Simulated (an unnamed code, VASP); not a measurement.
**KBr: VASP beside the unnamed code**

File INCAR:

```
PREC = Accurate
ENCUT = 520
EDIFF = 1E-6
ISMEAR = 0
SIGMA = 0.05
LREAL = False
LASPH = True
NELM = 100
ALGO = Normal
ISIF = 2
LWAVE = False
LCHARG = True
GGA = PE
LELF = True
LVHAR = True
NBANDS = 15
```

Contents of KPOINTS:

```
Automatic mesh
0
Gamma
  6 6 6
```

File POSCAR:

```
KBr
1.0
    0.0000000000      3.2925000000      3.2925000000
    3.2925000000      0.0000000000      3.2925000000
    3.2925000000      3.2925000000      0.0000000000
K Br
1 1
Direct
   -0.0683371298      0.0227790433     -0.0227790433
    0.5000000000      0.5000000000      0.5000000000
```

Input for the unnamed code:

```yaml
crystal:
  lattice:
    - [0.0, 3.2925, 3.2925]
    - [3.2925, 0.0, 3.2925]
    - [3.2925, 3.2925, 0.0]
  atoms:
    - { symbol: K, position: [-0.0683371298, 0.0227790433, -0.0227790433] }
    - { symbol: Br, position: [0.5, 0.5, 0.5] }
basis:
  ecutwfc: 420
kpoints:
  mp_grid: { grid: [6, 6, 6] }
hamiltonian:
  xc: pbe
scf:
  occupations: { method: gaussian, width: 0.05 }
output:
  forces: true
  stress: true
  eigenvalues: true
  write_density: true
  write_potential: true
  elf: true
  volumetric_format: npy
```

Alike in both runs: task single point; functional PBE; k mesh 6 × 6 × 6; occupations gaussian, width 0.05 eV; no spin polarisation.

|  | VASP | unnamed code |
| --- | --- | --- |
| version | VASP 6.6.1 | unnamed code |
| potentials or method | VASP PAW PBE potentials, release 64 (K_sv, Br) | scalar-relativistic, plane waves, PAW |
| plane-wave cutoff (eV) | 520 | 420 |
| valence electrons in the cell | 16 | 16 |

The unnamed code gave:

```
gap on the k mesh at the Fermi level (eV)                     : 4.48
least direct gap on the mesh (eV)                             : 4.48
pressure (GPa)                                                : 1.5
traceless stress, the component that is largest in VASP (GPa) : 1.18
rms of the force components (eV/Å)                            : 0.290
```

**Question.** Estimate VASP's values.

**Answer.** gap on the k mesh at the Fermi level (eV): 4.48; least direct gap on the mesh (eV): 4.48; pressure (GPa): 1.5; traceless stress, the component that is largest in VASP (GPa): 1.20; rms of the force components (eV/Å): 0.295.

Atom by atom the forces differ by 0.004 eV/Å (rms over components).

How long it took:

|  | VASP | unnamed code |
| --- | --- | --- |
| wall time | not given | 9.7 s |
| run on | 1 core | 1 thread |
| processor | Intel Xeon Platinum 8375C (Ice Lake) | not recorded |
| launch command | `mpirun -np 1 vasp_std > vasp.out` | `dft run input.yaml --threads 1 --pin off --max-ram 1228MiB --backend cpu --events-out ev --progress --plain --runs-dir out` |

Each time is that of a single run on a host shared with other jobs, which can slow it. A run may also have computed things that aren't shown. The unnamed code was a development build.
